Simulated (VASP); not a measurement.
# Ca3HgI in VASP: further runs

Runs on Ca3HgI. Level: PBE. Tasks: single point.

All numbers are computed with VASP 6.6.1; they aren't measurements. Logs are shortened: lines on timing, memory, paths and dates and some standing lists are left out, and cuts for length are marked.

## (1) The cell of the first run

The typed cell holds 10 atoms: a = 6.942 Å, b = 6.942 Å, c = 6.553 Å, α = 90.00°, β = 90.00°, γ = 60.00°.

## (2) Single point, PBE

INCAR

```
SYSTEM = Ca3HgI
PREC = Accurate
ENCUT = 500
EDIFF = 1E-6
ISMEAR = -1
SIGMA = 0.1
LREAL = .False.
LASPH = .True.
NELM = 120
ALGO = Normal
ISIF = 2
LWAVE = .False.
LCHARG = .True.
GGA = PE
LELF = .True.
LVHAR = .True.
NBANDS = 60
GGA_COMPAT = .False.
```

KPOINTS

```
regular mesh
0
Gamma
  3 3 3
  0 0 0
```

POSCAR

```
Ca3HgI
1.0
    3.4708280000      6.0116460000      0.0000000000
   -3.4708280000      6.0116460000      0.0000000000
    0.0000000000      0.0000000000      6.5530550000
I Ca Hg
2 6 2
Direct
    0.3333000000      0.3334000000      0.2500000000
    0.6666000000      0.6667000000      0.7500000000
    0.3300000000      0.6700000000      0.0000000000
    0.3300000000      0.0000000000      0.5000000000
    0.0000000000      0.3300000000      0.0000000000
    0.6700000000      0.3300000000      0.5000000000
    0.6700000000      0.0000000000      0.0000000000
    0.0000000000      0.6700000000      0.5000000000
    0.0000000000      0.0000000000      0.2500000000
    0.0000000000      0.0000000000      0.7500000000
```

Potentials or basis: VASP PAW PBE potentials, release 64 (I, Ca_sv, Hg).

The run is started by

```bash
cat potpaw_PBE.64/I/POTCAR potpaw_PBE.64/Ca_sv/POTCAR potpaw_PBE.64/Hg/POTCAR > POTCAR
mpirun -np 1 vasp_std > vasp.out
```

OUTCAR:

```text
SYSTEM = Ca3HgI
   PREC = Accurate
   ENCUT = 500
   EDIFF = 1E-6
   ISMEAR = -1
   LREAL = .False.
   LASPH = .True.
   NELM = 120
   ISIF = 2
   GGA = PE

 ion  position               nearest neighbor table
   1  0.333  0.333  0.250-   3 2.84   8 2.84   5 2.84   6 2.84   4 2.84   7 2.84
   2  0.667  0.667  0.750-   3 2.84   4 2.84   7 2.84   6 2.84   8 2.84   5 2.84
   3  0.330  0.670  0.000-   9 2.82  10 2.82   1 2.84   2 2.84
   4  0.330  0.000  0.500-   9 2.82  10 2.82   2 2.84   1 2.84
   5  0.000  0.330  0.000-   9 2.82  10 2.82   1 2.84   2 2.84
   6  0.670  0.330  0.500-   9 2.82  10 2.82   1 2.84   2 2.84
   7  0.670  0.000  0.000-   9 2.82  10 2.82   2 2.84   1 2.84
   8  0.000  0.670  0.500-   9 2.82  10 2.82   1 2.84   2 2.84
   9  0.000  0.000  0.250-   4 2.82   5 2.82   7 2.82   8 2.82   3 2.82   6 2.82  10 3.28  10 3.28

  10  0.000  0.000  0.750-   4 2.82   5 2.82   7 2.82   8 2.82   3 2.82   6 2.82   9 3.28   9 3.28

  LATTYP: Found a hexagonal cell.
 ALAT       =     6.9416521546
 C/A-ratio  =     0.9440195006

  Lattice vectors:

 A1 = (   3.4708280000,  -6.0116460000,   0.0000000000)
 A2 = (   3.4708280000,   6.0116460000,   0.0000000000)
 A3 = (   0.0000000000,   0.0000000000,   6.5530550000)

Analysis of symmetry for initial positions (statically):
=====================================================================
 Subroutine PRICEL returns:
 Original cell was already a primitive cell.

 Routine SETGRP: Setting up the symmetry group for a
 hexagonal supercell.

 Subroutine GETGRP returns: Found  2 space group operations
 (whereof  2 operations were pure point group operations)
 out of a pool of 24 trial point group operations.

The static configuration has the point symmetry C_2 .

Analysis of symmetry for dynamics (positions and initial velocities):
=====================================================================
 Subroutine PRICEL returns:
 Original cell was already a primitive cell.

 Routine SETGRP: Setting up the symmetry group for a
 hexagonal supercell.

 Subroutine GETGRP returns: Found  2 space group operations
 (whereof  2 operations were pure point group operations)
 out of a pool of 24 trial point group operations.

The dynamic configuration has the point symmetry C_2 .

 Subroutine INISYM returns: Found  2 space group operations
[... 103 lines left out ...]
   NFREE  =      0    steps in history (QN), initial steepest desc. (CG)
   ISIF   =      2    stress and relaxation
   ISYM   =      2    0-nonsym 1-usesym 2-fastsym
   POTIM  = 0.5000    time-step for ionic-motion
   TEBEG  =    0.0;   TEEND  =   0.0 temperature during run
   PSTRESS=    0.0 pullay stress
   NELECT =      98.0000    total number of electrons
   NUPDOWN=      -1.0000    fix difference up-down
   EMIN   =  10.00;   EMAX   =-10.00  energy-range for DOS
   EFERMI =   0.00;   METHOD = LEGACY
   ISMEAR =    -1;   SIGMA  =   0.10  broadening in eV -4-tet -1-fermi 0-gaus
   EFERMI_NEDOS =   21; number of points for ismear=-14 and -15
   IALGO  =     38    algorithm
   IMIX   =      4    mixing-type and parameters
     AMIX     =   0.40;   BMIX     =  1.00
     AMIX_MAG =   1.60;   BMIX_MAG =  1.00
  volume/ion in A,a.u.               =      27.35       184.54
  Fermi-wavevector in a.u.,A,eV,Ry     =   1.162831  2.197433 18.397484  1.352177
  Thomas-Fermi vector in A             =   2.299388
   LORBIT       =      0    0 simple, 1 ext, 2 COOP (PROOUT), +10 PAW based schemes
   GGA     = PE    functional components
   LHFCALC =     F    Hartree Fock is set to
   AEXX    =    0.0000 exact exchange contribution
   IVDW    =     0    specifies the selected vdW correction
   LEPSILON=     F    determine dielectric tensor
   LRPA    =     F    only Hartree local field effects (RPA)
 non-spin polarized calculation
  energy-cutoff  :      500.00
  volume of cell :      273.46
 maximum number of plane-waves:      6958
 NGX is ok and might be reduce to    50

 number of electron      98.0000004 magnetization

 Free energy of the ion-electron system (eV)
  ---------------------------------------------------
  ext. energy  EPLUGINS =         0.00000000
  ---------------------------------------------------
  free energy    TOTEN  =       -16.18620997 eV

  energy without entropy =      -15.93613436  energy(sigma->0) =      -16.06117217

 E-fermi :   4.9786     XC(G=0):  -9.4285

 val. band max:        4.9593064318   @ k =  -0.3333  -0.3333   0.3333
 cond. band min:       5.0828223811   @ k =   0.3333   0.3333   0.0000
 fundamental gap:      0.1235159493
 Fermi energy:         4.9786140949

 k-point     1 :       0.0000    0.0000    0.0000
  band No.  band energies     occupation
      1     -36.3376      2.00000
      2     -36.3235      2.00000
      3     -36.3211      2.00000
      4     -36.3209      2.00000
      5     -36.3201      2.00000
      6     -36.3200      2.00000
[... 619 lines left out ...]
     59       7.4514      0.00000
     60       7.5927      0.00000

------------------------ aborting loop because EDIFF is reached ----------------------------------------

  FORCE on cell =-STRESS in cart. coord.  units (eV):
  Direction    XX          YY          ZZ          XY          YZ          ZX
  --------------------------------------------------------------------------------------
  -------------------------------------------------------------------------------------
  Total       25.6907339     25.6895828     28.0387380      0.0000000      0.0004380      0.0000000
  in kB      150.5174295    150.5106857    164.2739667      0.0000000      0.0025660      0.0000000
  external PRESSURE =     155.1006940 kB  Pullay stress =       0.0000000 kB

 VOLUME and BASIS-vectors are now :
 -----------------------------------------------------------------------------
  energy-cutoff  :      500.00
  volume of cell :      273.46
      direct lattice vectors                 reciprocal lattice vectors
     3.470828000  6.011646000  0.000000000     0.144057844  0.083171897  0.000000000
    -3.470828000  6.011646000  0.000000000    -0.144057844  0.083171897  0.000000000
     0.000000000  0.000000000  6.553055000     0.000000000  0.000000000  0.152600581

 POSITION                                       TOTAL-FORCE (eV/Angst)
 -----------------------------------------------------------------------------------
     -0.00035      4.00796      1.63826         0.003266     -0.001890     -0.000002
     -0.00035      8.01533      4.91479         0.003266      0.001890      0.000002
     -1.18008      6.01165      0.00000         0.673739      0.000000      0.000000
      1.14537      1.98384      3.27653         0.335667      0.585490     -0.001766
     -1.14537      1.98384      0.00000        -0.338428      0.584299     -0.000929
      1.18008      6.01165      3.27653        -0.674423      0.000000      0.000000
      2.32545      4.02780      0.00000        -0.338428     -0.584299      0.000929
     -2.32545      4.02780      3.27653         0.335667     -0.585490      0.001766
      0.00000      0.00000      1.63826        -0.000163      0.000084     -0.000002
      0.00000      0.00000      4.91479        -0.000163     -0.000084      0.000002
 -----------------------------------------------------------------------------------
    total drift:                                0.000000      0.000000     -0.000000

  FREE ENERGIE OF THE ION-ELECTRON SYSTEM (eV)
  ---------------------------------------------------
  free  energy   TOTEN  =       -16.1862099717 eV

  energy  without entropy=      -15.9361343617  energy(sigma->0) =      -16.06117217
```

stdout:

```text
POSCAR found type information on POSCAR I CaHg
 POSCAR found :  3 types and      10 ions
 scaLAPACK will be used
 LDA part: xc-table for (Slater+PW92), standard interpolation
 POSCAR, INCAR and KPOINTS ok, starting setup
 FFT: planning ... GRIDC
 FFT: planning ... GRID_SOFT
 FFT: planning ... GRID
 WAVECAR not read
 entering main loop
```

Wall time 3.8 min (1 thread of Intel Xeon 8481C, shared host); peak memory 0.45 GiB.

What came out:

```
Free energy            : -16.1862 eV
Pressure               : 15.5 GPa
Largest force          : 0.675 eV/Å
Band gap on the k mesh : zero (bands 49 and 50 overlap by 0.07 eV)
```

Forces on the atoms (eV/Å):
```
I    0.003 -0.002  0.000
I    0.003  0.002  0.000
Ca   0.674  0.000  0.000
Ca   0.336  0.585 -0.002
Ca  -0.338  0.584 -0.001
Ca  -0.674  0.000  0.000
Ca  -0.338 -0.584  0.001
Ca   0.336 -0.585  0.002
Hg   0.000  0.000  0.000
Hg   0.000  0.000  0.000
```

Levels at points of the mesh, in eV from the Fermi level:
| k point | band 46 | band 47 | band 48 | band 49 | band 50 | band 51 | band 52 | band 53 |
| --- | --- | --- | --- | --- | --- | --- | --- | --- |
| (0.00, 0.00, 0.00) | -1.27 | -1.27 | -0.98 | -0.40 | -0.09 | -0.09 | 1.42 | 1.42 |

Caveat: the cell stands under pressure; spin-orbit coupling is left out, which moves the levels of the heavy elements.

[end of part 1 of 2]

The gap in the log of VASP goes by the Fermi energy; the results here count the filled bands.